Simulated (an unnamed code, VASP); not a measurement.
## One calculation of Na3CoMo, two programs

Contents of INCAR:

```
SYSTEM = Na3CoMo
PREC = Accurate
ENCUT = 600
EDIFF = 1E-6
ISMEAR = 0
SIGMA = 0.1
LREAL = .FALSE.
LASPH = .TRUE.
NELM = 150
ALGO = Normal
ISIF = 3
LWAVE = .FALSE.
LCHARG = .FALSE.
ISPIN = 2
MAGMOM = 0 0 0 2.14 2
LORBIT = 11
LMAXMIX = 4
GGA = PE
IBRION = 2
NSW = 90
EDIFFG = -0.04
```

KPOINTS

```
regular mesh
0
G
  4 4 4
  0 0 0
```

The input POSCAR:

```
Na3CoMo
1.0
    4.3510610059      0.0000000000      0.0000000000
    0.0000000000      4.3510610059      0.0000000000
    0.0000000000      0.0000000000      4.3510610059
Na Co Mo
3 1 1
Direct
    0.0000000000      0.5000000000      0.5000000000
    0.5000000000      0.0000000000      0.5000000000
    0.5000000000      0.5000000000      0.0000000000
    0.0000000000      0.0000000000      0.0000000000
    0.5000000000      0.5000000000      0.5000000000
```

Input for the unnamed code:

```yaml
crystal:
  lattice:
    - [4.3510610059, 0.0, 0.0]
    - [0.0, 4.3510610059, 0.0]
    - [0.0, 0.0, 4.3510610059]
  atoms:
    - { symbol: Na, position: [0.0, 0.5, 0.5] }
    - { symbol: Na, position: [0.5, 0.0, 0.5] }
    - { symbol: Na, position: [0.5, 0.5, 0.0] }
    - { symbol: Co, position: [0.0, 0.0, 0.0], spin: 2.14 }
    - { symbol: Mo, position: [0.5, 0.5, 0.5], spin: 2.0 }
basis:
  ecutwfc: 420
kpoints:
  mp_grid: { grid: [4, 4, 4] }
hamiltonian:
  xc: pbe
scf:
  occupations: { method: gaussian, width: 0.1 }
  lower_state_search: "off"
output:
  forces: true
  stress: true
  eigenvalues: true
  populations: true
magnetization:
  spin_polarized: true
relax:
  adjacent_minimum: "off"
  f_tol: 0.04
  max_steps: 70
  cell: { stress_tol: 0.4 }
```

Alike in both runs: task relaxation of cell and atoms; functional PBE; k mesh 4 × 4 × 4; occupations gaussian, width 0.1 eV; collinear spin.

|  | VASP | unnamed code |
| --- | --- | --- |
| version | VASP 6.6.1 | unnamed code |
| potentials or method | VASP PAW PBE potentials, release 64 (Na_pv, Co, Mo_sv), cutoff 600 eV | scalar-relativistic, plane waves, PAW |
| valence electrons in the cell | 44 | 58 |

```csv
,VASP,unnamed code,unnamed code less VASP
"gap on the k mesh at the Fermi level, each at its own relaxed structure (eV)",none,none,-
net moment per atom (μB),1.00,1.33,+0.335
size of the moment on the site where the two differ most (μB),0.18,2.21,+2.027
relaxed volume (Å³/atom),37.75,39.52,+1.768
relaxed cell length with the largest relative difference (Å),5.736,5.825,+0.0882
```

The net moments are unlike, so the other rows may belong to different states. Site moments also hang on the region over which each program counts them. A gap of «none» marks a metal or a gap that the smearing closes. VASP's potentials hold 44 valence electrons a cell and the unnamed code's 58, so a difference there can come from the potentials and not from the codes. The unnamed code's warnings: cell relax basis refresh.

The k mesh is coarse, so the values compare programs but aren't converged. Noted on VASP's run: the volume moved by over 15 %.

How long it took:

|  | unnamed code | VASP |
| --- | --- | --- |
| wall time | 112 s | not given |
| run on | 1 thread | 1 core |
| processor | Arm Neoverse V1 | Intel Xeon 6975P-C (Granite Rapids) |
| launch command | `dft run input.yaml --threads 1 --pin off --max-ram 2560MiB --backend cpu --events-out ev --progress --plain --runs-dir out` | `mpirun -np 1 vasp_std > vasp.out` |

Each time is that of a single run on a shared host, so it is rough. The unnamed code's time covers its whole relaxation, of 14 steps. The unnamed code was a development build.
